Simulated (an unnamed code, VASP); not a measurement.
**Mg5TeBr: VASP beside the unnamed code**

```
Mg Te Br
1.0
     4.34311    0.00000    0.00000
     0.00000    4.34311    0.00000
     0.00000    0.00000    7.56171
Mg Te Br
5 1 1
Cartesian
  0.0000 2.1716 2.1078
  0.0000 2.1716 5.4540
  2.1716 0.0000 2.1078
  2.1716 0.0000 5.4540
  0.0000 0.0000 0.0000
  0.0000 0.0000 3.7809
  2.1716 2.1716 0.0000
```

Change from the starting cell: species swapped into the GaAsPd5 type (P4/mmm, No. 123).

Alike in both runs: task relaxation of cell and atoms; functional PBE; k mesh 4 × 4 × 2; occupations gaussian, width 0.1 eV; no spin polarisation.

```csv
,VASP,unnamed code
version,VASP 6.6.1,unnamed code
potentials or method,"VASP PAW PBE potentials, release 64 (Mg, Te, Br), cutoff 600 eV","scalar-relativistic, plane waves, PAW"
valence electrons in the cell,23,73
```

```csv
,VASP,unnamed code,unnamed code less VASP
"gap on the k mesh at the Fermi level, each at its own relaxed structure (eV)",none,none,-
relaxed volume (Å³/atom),27.04,27.07,+0.035
relaxed length of the cell vector where the two differ most in proportion (Å),10.518,10.618,+0.1002
```

A gap of «none» marks a metal or a gap that the smearing closes. VASP's potentials hold 23 valence electrons a cell and the unnamed code's 73, so a difference there can come from the potentials and not from the codes.

The k mesh is coarse, so the values compare programs but aren't converged. Neither program's run includes spin-orbit coupling. Noted on VASP's run: the volume moved by over 15 %.

Cost of the runs:

|  | VASP | unnamed code |
| --- | --- | --- |
| wall time | not given | 149 s |
| run on | 1 core | 1 thread |
| processor | virtual AMD Turin | Arm Neoverse N1 |
| launch command | `mpirun -np 1 vasp_std > vasp.out` | `dft run input.yaml --threads 1 --pin off --max-ram 2560MiB --backend cpu --events-out ev --progress --plain --runs-dir out` |

Each run was timed once on a shared host, so it is rough. The unnamed code's time covers its whole relaxation, of 14 steps. The unnamed code was a development build. These times show the scale of the cost.
